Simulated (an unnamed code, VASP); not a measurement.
# One calculation of Sn3GeO4, two programs

```xyz
8
Lattice="3.8106 0.0000 0.0000 0.0000 3.8106 0.0000 0.0000 0.0000 9.8979" Properties=species:S:1:pos:R:3 pbc="T T T"
Sn    1.9053    1.9053    1.2303
Sn    1.9053    1.9053    6.0300
Sn    0.0000    0.0000    8.7670
Ge    0.0000    0.0000    3.8781
O     0.0000    1.9053    0.0447
O     0.0000    1.9053    4.8494
O     1.9053    0.0000    0.0447
O     1.9053    0.0000    4.8494
```

Alike in both runs: functional PBE; k mesh 8 × 8 × 4; occupations gaussian, width 0.02 eV; no spin polarisation.

The unnamed code relaxed the structure, and its values are those at the end. VASP's run is a single point on that final structure, the one shown.

|  | VASP | unnamed code |
| --- | --- | --- |
| version | VASP 6.6.1 | unnamed code |
| potentials or method | VASP PAW PBE potentials, release 64 (Sn_d, Ge_d, O_h), cutoff 910 eV | scalar-relativistic, plane waves, PAW |
| valence electrons in the cell | 80 | 80 |

```tsv
	VASP	unnamed code	unnamed code less VASP
gap on the k mesh at the Fermi level (eV)	0.81	0.80	-0.004
least direct gap on the mesh (eV)	1.63	1.67	+0.035
rms of the force components (eV/Å)	0.027	0.000	-0.0271
```

With one functional, cell and mesh, what is left measures potentials, basis and numerics.

Noted on VASP's run: the cutoff is short for stress, so the pressure is rough.

Cost of the runs:

- unnamed code: 176 s of wall time on 1 thread of an Arm Neoverse V2, started by `dft run input.yaml --threads 1 --pin off --max-ram 2560MiB --backend cpu --events-out ev --progress --plain --runs-dir out`.

Each run was timed once on a host shared with other jobs, which can slow it. The unnamed code's time covers its whole relaxation, of 5 steps. The unnamed code was a development build.
